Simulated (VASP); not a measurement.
AlAs, 2 atoms in the cell. The structure is cubic, space group F-43m (No. 216). The conventional cell has a = 5.623 Å, b = 5.623 Å, c = 5.623 Å, α = 90.00°, β = 90.00°, γ = 90.00°. Within 3.2 Å of As (site symmetry -43m) lie 4 Al at 2.43 Å. Within 3.2 Å of Al (site symmetry -43m) lie 4 As at 2.43 Å. 

```yaml
Program: VASP 6.6.1
Task: single point
Functional: PBE exchange alone
Potentials_or_basis: VASP PAW PBE potentials, release 64 (As, Al)
Cutoff: 500 eV
k_mesh: 8 × 8 × 8
Occupations: fermi-dirac, width 0.05 eV
Spin: no spin polarisation
Dipole_correction: no
Further_INCAR_settings: ALGO = Normal; EDIFF = 1e-06; NBANDS = 11
```

Potentials or basis: VASP PAW PBE potentials, release 64 (As, Al).

Command:

```sh
$ cat potpaw_PBE.64/As/POTCAR potpaw_PBE.64/Al/POTCAR > POTCAR
$ mpirun -np 1 vasp_std > vasp.out
```

Hardware: 1 thread of AMD EPYC 7R13, on a shared host.

Estimate the wall time of this run.

Wall time 31 s on 1 thread of AMD EPYC 7R13, on a shared host, peak memory 0.14 GiB. Counts: scf iterations 12, k points 29.
